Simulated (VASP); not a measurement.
# Sn16Se16F (a cell with a defect) in VASP: single point with PBE

Aim: the single point of Sn16Se16F (a cell with a defect) with PBE.

Everything below comes from runs of VASP 6.6.1. Logs are shortened: lines on timing, memory, paths and dates and some standing lists are left out, and cuts for length are marked.

### 1 The cell of the first run

The cell holds a defect, 33 atoms: a = 11.812 Å, b = 8.416 Å, c = 9.117 Å, α = 90.00°, β = 90.00°, γ = 90.00°.

### 2 Single point, PBE, collinear spin

INCAR

```
SYSTEM = Sn16Se16F
PREC = Accurate
ENCUT = 520
EDIFF = 1E-6
ISMEAR = -1
SIGMA = 0.01
LREAL = Auto
LASPH = .TRUE.
NELM = 200
ALGO = Normal
ISIF = 2
LWAVE = .FALSE.
LCHARG = .FALSE.
ISPIN = 2
MAGMOM = 0 0.09 0.01 0 0 0 0 0 0 0 0 0 0 0.02 0 0.04 0.17 0.08 0 0.05 0 0 0.02 0 0.01 0 0 0.02 0.06 0 0.04 0.06 0.03
LORBIT = 11
NUPDOWN = 1.0
GGA = PE
NBANDS = 190
GGA_COMPAT = .FALSE.
```

KPOINTS

```
Automatic mesh
0
Gamma
  1 1 1
  0.25 0.25 0.25
```

POSCAR

```
Sn16Se16F
1.0
   11.8119576400      0.0000000000      0.0000000000
    0.0000000000      8.4159687000      0.0000000000
    0.0000000000      0.0000000000      9.1172328900
Sn Se F
16 16 1
Direct
    0.6394952666      0.3408295708      0.1491886866
    0.8673729040      0.1158610535      0.4097608392
    0.3709215808      0.1292811367      0.3480806116
    0.1301313505      0.4391285343      0.0609516074
    0.6146371517      0.3616687643      0.6575517015
    0.8801077956      0.0959404709      0.9001425212
    0.3676187413      0.1505364439      0.8361802415
    0.1154999062      0.3916884814      0.5668903123
    0.6153240827      0.8618796313      0.1563603801
    0.8798523764      0.5958424014      0.3986229203
    0.3791066762      0.6490230887      0.3309165222
    0.1157114715      0.9123480937      0.1039092685
    0.6322786813      0.8405669332      0.6496006049
    0.8800783339      0.6176501108      0.9033870363
    0.3869608357      0.6415685695      0.8407018985
    0.1367530302      0.8906613448      0.5903962381
    0.1222024362      0.0997771059      0.3607867694
    0.6255018199      0.1024251671      0.4632268421
    0.3701515137      0.4403952928      0.0790841924
    0.8809827564      0.3080003137      0.1550699666
    0.1329001549      0.1558828278      0.7754909944
    0.6404465060      0.0513883803      0.9026354925
    0.3548512556      0.3979691607      0.5267307590
    0.8541846583      0.3579901622      0.7147553516
    0.1411654233      0.6596040453      0.3068290603
    0.6405982167      0.5506295431      0.4044031829
    0.3539239750      0.9001448639      0.0315945642
    0.8528190929      0.8598517007      0.2160670923
    0.1444680934      0.6312916777      0.7921246597
    0.6428436531      0.6033217543      0.9663611872
    0.3713967772      0.9269947736      0.5876682174
    0.8748356805      0.8113138539      0.6486838793
    0.1765232372      0.1980824857      0.0936264336
```

Potentials or basis: VASP PAW PBE potentials, release 64 (Sn_d, Se, F).

The run is started by

```console
cat potpaw_PBE.64/Sn_d/POTCAR potpaw_PBE.64/Se/POTCAR potpaw_PBE.64/F/POTCAR > POTCAR
mpirun -np 1 vasp_std > vasp.out
```

OUTCAR:

```text
SYSTEM = Sn16Se16F
   PREC = Accurate
   ENCUT = 520
   EDIFF = 1E-6
   ISMEAR = -1
   LREAL = Auto
   LASPH = .TRUE.
   NELM = 200
   ISIF = 2
   ISPIN = 2
   LORBIT = 11
   NUPDOWN = 1.0
   GGA = PE

 ion  position               nearest neighbor table
   1  0.639  0.341  0.149-  30 2.77  20 2.87  26 2.92
   2  0.867  0.116  0.410-  28 2.79  20 2.83  18 2.90  17 3.05
   3  0.371  0.129  0.348-  31 2.77  23 2.79  17 2.95  18 3.19
   4  0.130  0.439  0.061-  33 2.12  19 2.84  25 2.91  29 2.94  20 3.26  14 3.61
   5  0.615  0.362  0.658-  18 2.81  26 2.82  24 2.88
   6  0.880  0.096  0.900-  24 2.80  22 2.86  20 2.93  21 3.23  12 3.69
   7  0.368  0.151  0.836-  27 2.76  21 2.83  31 2.95
   8  0.115  0.392  0.567-  21 2.76  23 2.85  29 2.90  17 3.09  10 3.61
   9  0.615  0.862  0.156-  30 2.80  22 2.83  28 2.86  11 3.68
  10  0.880  0.596  0.399-  28 2.79  26 2.85  32 2.91  25 3.24   8 3.61
  11  0.379  0.649  0.331-  23 2.78  25 2.82  19 2.89  26 3.27   9 3.68
  12  0.116  0.912  0.104-  33 2.51  17 2.82  25 2.84  27 2.89   6 3.69
  13  0.632  0.841  0.650-  18 2.78  32 2.88  22 2.91  31 3.22
  14  0.880  0.618  0.903-  24 2.80  32 2.84  30 2.86   4 3.61
  15  0.387  0.642  0.841-  19 2.76  27 2.81  29 2.90  30 3.25
  16  0.137  0.891  0.590-  17 2.74  31 2.79  21 2.80  29 2.86  32 3.21  25 3.24
  17  0.122  0.100  0.361-  16 2.74  12 2.82   3 2.95   2 3.05   8 3.09
  18  0.626  0.102  0.463-  13 2.78   5 2.81   2 2.90   3 3.19
  19  0.370  0.440  0.079-  15 2.76   4 2.84  11 2.89
  20  0.881  0.308  0.155-   2 2.83   1 2.87   6 2.93   4 3.26
  21  0.133  0.156  0.775-   8 2.76  16 2.80   7 2.83   6 3.23
  22  0.640  0.051  0.903-   9 2.83   6 2.86  13 2.91
  23  0.355  0.398  0.527-  11 2.78   3 2.79   8 2.85
  24  0.854  0.358  0.715-   6 2.80  14 2.80   5 2.88
  25  0.141  0.660  0.307-  11 2.82  12 2.84   4 2.91  16 3.24  10 3.24
  26  0.641  0.551  0.404-   5 2.82  10 2.85   1 2.92  11 3.27
  27  0.354  0.900  0.032-   7 2.76  15 2.81  12 2.89
  28  0.853  0.860  0.216-   2 2.79  10 2.79   9 2.86
  29  0.144  0.631  0.792-  16 2.86   8 2.90  15 2.90   4 2.94
  30  0.643  0.603  0.966-   1 2.77   9 2.80  14 2.86  15 3.25
  31  0.371  0.927  0.588-   3 2.77  16 2.79   7 2.95  13 3.22
  32  0.875  0.811  0.649-  14 2.84  13 2.88  10 2.91  16 3.21
  33  0.177  0.198  0.094-   4 2.12  12 2.51

  LATTYP: Found a simple orthorhombic cell.
 ALAT       =     8.4159687000
 B/A-ratio  =     1.0833254275
 C/A-ratio  =     1.4035172968

  Lattice vectors:

 A1 = (   0.0000000000,   8.4159687000,   0.0000000000)
 A2 = (   0.0000000000,   0.0000000000,   9.1172328900)
 A3 = (  11.8119576400,   0.0000000000,   0.0000000000)

Analysis of symmetry for initial positions (statically):
=====================================================================
 Subroutine PRICEL returns:
 Original cell was already a primitive cell.

 Routine SETGRP: Setting up the symmetry group for a
 simple orthorhombic supercell.

 Subroutine GETGRP returns: Found  1 space group operations
 (whereof  1 operations were pure point group operations)
 out of a pool of  8 trial point group operations.

The static configuration has the point symmetry C_1 .

Analysis of symmetry for dynamics (positions and initial velocities):
=====================================================================
 Subroutine PRICEL returns:
 Original cell was already a primitive cell.

 Routine SETGRP: Setting up the symmetry group for a
 simple orthorhombic supercell.

 Subroutine GETGRP returns: Found  1 space group operations
 (whereof  1 operations were pure point group operations)
 out of a pool of  8 trial point group operations.

The dynamic configuration has the point symmetry C_1 .

Analysis of structural, dynamic, and magnetic symmetry:
=====================================================================
 Subroutine PRICEL returns:
 Original cell was already a primitive cell.

 Routine SETGRP: Setting up the symmetry group for a
 simple orthorhombic supercell.

 Subroutine GETGRP returns: Found  1 space group operations
 (whereof  1 operations were pure point group operations)
 out of a pool of  8 trial point group operations.

The overall configuration has the point symmetry C_1 .

 Subroutine INISYM returns: Found  1 space group operations
 (whereof  1 operations are pure point group operations),
 and found     1 'primitive' translations

----------------------------------------------------------------------------------------

                                     Primitive cell

  volume of cell :     906.3356

[... 108 lines left out ...]
 -0.250000  0.250000 -0.250000      2.000000
 -0.250000 -0.250000  0.250000      2.000000
  0.250000 -0.250000 -0.250000      2.000000
   k-points           NKPTS =      4   k-points in BZ     NKDIM =      4   number of bands    NBANDS=    190
   number of dos      NEDOS =    301   number of ions     NIONS =     33
   total plane-waves  NPLWV = 403200
   dimension x,y,z NGX =    90 NGY =   64 NGZ =   70
   dimension x,y,z NGXF=   180 NGYF=  128 NGZF=  140
   ions per type =              16  16   1
   NGX,Y,Z   is equivalent  to a cutoff of  12.67, 12.64, 12.76 a.u.
   NGXF,Y,Z  is equivalent  to a cutoff of  25.33, 25.28, 25.53 a.u.
 SYSTEM =  Sn16Se16F
   PREC   = accura    normal or accurate (medium, high low for compatibility)
   ISTART =      0    job   : 0-new  1-cont  2-samecut
   ICHARG =      2    charge: 1-file 2-atom 10-const
   ISPIN  =      2    spin polarized calculation?
   LNONCOLLINEAR =      F non collinear calculations
   LSORBIT =      F    spin-orbit coupling
   LASPH  =      T    aspherical Exc in radial PAW
   ENCUT  =  520.0 eV  38.22 Ry    6.18 a.u.  21.96 15.65 16.95*2*pi/ulx,y,z
   NELM   =    200;   NELMIN=  2; NELMDL= -5     # of ELM steps
   EDIFF  = 0.1E-05   stopping-criterion for ELM
   LREAL  =      T    real-space projection
   EDIFFG = 0.1E-04   stopping-criterion for IOM
   NSW    =      0    number of steps for IOM
   IBRION =     -1    ionic relax: 0-MD 1-quasi-New 2-CG
   NFREE  =      0    steps in history (QN), initial steepest desc. (CG)
   ISIF   =      2    stress and relaxation
   ISYM   =      2    0-nonsym 1-usesym 2-fastsym
   POTIM  = 0.5000    time-step for ionic-motion
   TEBEG  =    0.0;   TEEND  =   0.0 temperature during run
   PSTRESS=    0.0 pullay stress
   NELECT =     327.0000    total number of electrons
   NUPDOWN=       1.0000    fix difference up-down
   EMIN   =  10.00;   EMAX   =-10.00  energy-range for DOS
   EFERMI =   0.00;   METHOD = LEGACY
   ISMEAR =    -1;   SIGMA  =   0.01  broadening in eV -4-tet -1-fermi 0-gaus
   EFERMI_NEDOS =   21; number of points for ismear=-14 and -15
   IALGO  =     38    algorithm
   IMIX   =      4    mixing-type and parameters
     AMIX     =   0.40;   BMIX     =  1.00
     AMIX_MAG =   1.60;   BMIX_MAG =  1.00
  volume/ion in A,a.u.               =      27.46       185.34
  Fermi-wavevector in a.u.,A,eV,Ry     =   1.165452  2.202385 18.480500  1.358278
  Thomas-Fermi vector in A             =   2.301978
   LORBIT       =     11    0 simple, 1 ext, 2 COOP (PROOUT), +10 PAW based schemes
   GGA     = PE    functional components
   LHFCALC =     F    Hartree Fock is set to
   AEXX    =    0.0000 exact exchange contribution
   IVDW    =     0    specifies the selected vdW correction
   LEPSILON=     F    determine dielectric tensor
   LRPA    =     F    only Hartree local field effects (RPA)
 spin polarized calculation
  energy-cutoff  :      520.00
  volume of cell :      906.34
 maximum number of plane-waves:     24409
 NGX is ok and might be reduce to    90

 number of electron     327.0000008 magnetization       1.0000271

 Free energy of the ion-electron system (eV)
  ---------------------------------------------------
  ext. energy  EPLUGINS =         0.00000000
  ---------------------------------------------------
  free energy    TOTEN  =      -134.17301323 eV

  energy without entropy =     -134.17301323  energy(sigma->0) =     -134.17301323

 E-fermi :   4.9827     XC(G=0):  -9.4554

 val. band max:        5.0822247937   @ k =  -0.2500  -0.2500   0.2500
 cond. band min:       5.1979848512   @ k =  -0.2500  -0.2500   0.2500
 fundamental gap:      0.1157600576
 Fermi energy:         5.3242498385

 spin component 1

 k-point     1 :       0.2500    0.2500    0.2500
  band No.  band energies     occupation
      1     -18.4788      1.00000
      2     -16.4835      1.00000
      3     -16.4799      1.00000
      4     -16.4764      1.00000
      5     -16.4727      1.00000
      6     -16.4669      1.00000
[... 701 lines left out ...]
    174       7.1124      0.00000
    175       7.1326      0.00000
 Fermi energy:         4.9826603745

 spin component 2

 k-point     1 :       0.2500    0.2500    0.2500
  band No.  band energies     occupation
      1     -18.4238      1.00000
      2     -16.4787      1.00000
      3     -16.4747      1.00000
      4     -16.4659      1.00000
      5     -16.4638      1.00000
      6     -16.4561      1.00000
[... 701 lines left out ...]
    174       7.1316      0.00000
    175       7.1510      0.00000
 [bands above 175 left out]

------------------------ aborting loop because EDIFF is reached ----------------------------------------

  FORCE on cell =-STRESS in cart. coord.  units (eV):
  Direction    XX          YY          ZZ          XY          YZ          ZX
  --------------------------------------------------------------------------------------
  -------------------------------------------------------------------------------------
  Total        2.4163845      5.7599948      6.7234921      0.2391259     -4.0444725     -0.5352639
  in kB        4.2715706     10.1822471     11.8854721      0.4227155     -7.1496276     -0.9462142
  external PRESSURE =       8.7797632 kB  Pullay stress =       0.0000000 kB

 VOLUME and BASIS-vectors are now :
 -----------------------------------------------------------------------------
  energy-cutoff  :      520.00
  volume of cell :      906.34
      direct lattice vectors                 reciprocal lattice vectors
    11.811957640  0.000000000  0.000000000     0.084659972  0.000000000  0.000000000
     0.000000000  8.415968700  0.000000000     0.000000000  0.118821735  0.000000000
     0.000000000  0.000000000  9.117232890     0.000000000  0.000000000  0.109682402

 POSITION                                       TOTAL-FORCE (eV/Angst)
 -----------------------------------------------------------------------------------
      7.55369      2.86841      1.36019         0.039695      0.055337      0.136077
     10.24537      0.97508      3.73589         0.026002     -0.107726     -0.070764
      4.38131      1.08803      3.17353        -0.036487      0.138736     -0.025036
      1.53711      3.69569      0.55571         0.069095      0.073618      0.056532
      7.26007      3.04379      5.99505         0.059854     -0.064727     -0.068412
     10.39580      0.80743      8.20681        -0.087813      0.061688      0.094174
[... 25 lines left out ...]
     10.33352      6.82799      5.91420        -0.173847      0.162661     -0.026415
      2.08509      1.66706      0.85361         0.058064     -0.166809     -0.205783
 -----------------------------------------------------------------------------------
    total drift:                               -0.009643     -0.024233      0.004030

  FREE ENERGIE OF THE ION-ELECTRON SYSTEM (eV)
  ---------------------------------------------------
  free  energy   TOTEN  =      -134.1730132285 eV

  energy  without entropy=     -134.1730132284  energy(sigma->0) =     -134.17301323

 total charge

# of ion       s       p       d       tot
------------------------------------------
    1        1.368   0.702   9.983  12.053
    2        1.366   0.710   9.990  12.067
    3        1.367   0.704   9.985  12.056
    4        1.339   0.696  10.019  12.054
    5        1.362   0.705   9.984  12.051
    6        1.369   0.697   9.984  12.050
[... 25 lines left out ...]
   32        1.474   2.298   0.023   3.794
   33        1.751   4.322   0.000   6.073
--------------------------------------------------
tot         47.071  52.619 160.219 259.909

 magnetization (x)

# of ion       s       p       d       tot
------------------------------------------
    1        0.001   0.009   0.000   0.010
    2        0.004   0.004   0.000   0.008
    3        0.002   0.000   0.001   0.002
    4        0.033   0.020   0.002   0.056
    5        0.000   0.001   0.000   0.001
    6        0.002   0.001   0.000   0.003
[... 25 lines left out ...]
   32        0.004   0.014   0.001   0.019
   33        0.001   0.032   0.000   0.032
--------------------------------------------------
tot          0.187   0.475   0.019   0.681
```

Run time: 70 min. Hardware: 1 thread of Intel Xeon Platinum 8259CL at 2.50GHz (Skylake/Cascade Lake), shared host; peak memory 1.6 GiB.

Results:

* Free energy: -134.1730 eV
* Pressure: 0.9 GPa
* Largest force: 0.278 eV/Å
* Net moment: 1.00 μB per cell
* Site moments: Sn +0.01, +0.00, +0.06, -0.00, +0.02, +0.12 (each value once); Se +0.12, +0.01, +0.02, +0.04, +0.00, +0.10, +0.03 (each value once); F +0.03 μB
* Valence electrons inside the program's atomic spheres: Sn 12.05, 12.07, 12.06, 12.03, 12.10 (each value once); Se 3.81, 3.79, 3.82, 3.80 (each value once); F 6.07

Forces on the atoms (eV/Å):
```
Sn   0.040  0.055  0.136
Sn   0.026 -0.108 -0.071
Sn  -0.036  0.139 -0.025
Sn   0.069  0.074  0.057
Sn   0.060 -0.065 -0.068
Sn  -0.088  0.062  0.094
Sn  -0.009 -0.092 -0.077
Sn   0.088  0.098 -0.065
Sn   0.070 -0.046 -0.076
Sn  -0.114  0.048  0.078
Sn   0.007 -0.101 -0.138
Sn   0.062  0.168 -0.057
Sn   0.072  0.058  0.146
Sn  -0.024 -0.129 -0.062
Sn  -0.094  0.129  0.023
Sn   0.030  0.059 -0.020
Se   0.081 -0.191  0.184
Se   0.160  0.056 -0.048
Se  -0.029 -0.145 -0.007
Se  -0.243  0.113 -0.048
Se  -0.038 -0.095  0.079
Se   0.091  0.118 -0.002
Se  -0.113  0.011  0.068
Se  -0.140 -0.007 -0.017
Se  -0.048 -0.017  0.075
Se   0.121  0.108 -0.005
Se  -0.081 -0.030  0.018
Se  -0.100 -0.051 -0.045
Se   0.156 -0.045  0.114
Se   0.206  0.042 -0.069
Se  -0.066 -0.210  0.061
Se  -0.174  0.163 -0.026
F    0.058 -0.167 -0.206
```

Stress tensor (GPa, compression positive):
```
 0.43  0.04 -0.09
 0.04  1.02 -0.71
-0.09 -0.71  1.19
```

Caveat: the k points lie up to 0.37 Å⁻¹ apart; spin-orbit coupling is left out, which moves the levels of the heavy elements; the total moment is fixed, so each spin has its own Fermi level and the state may be an excited one.
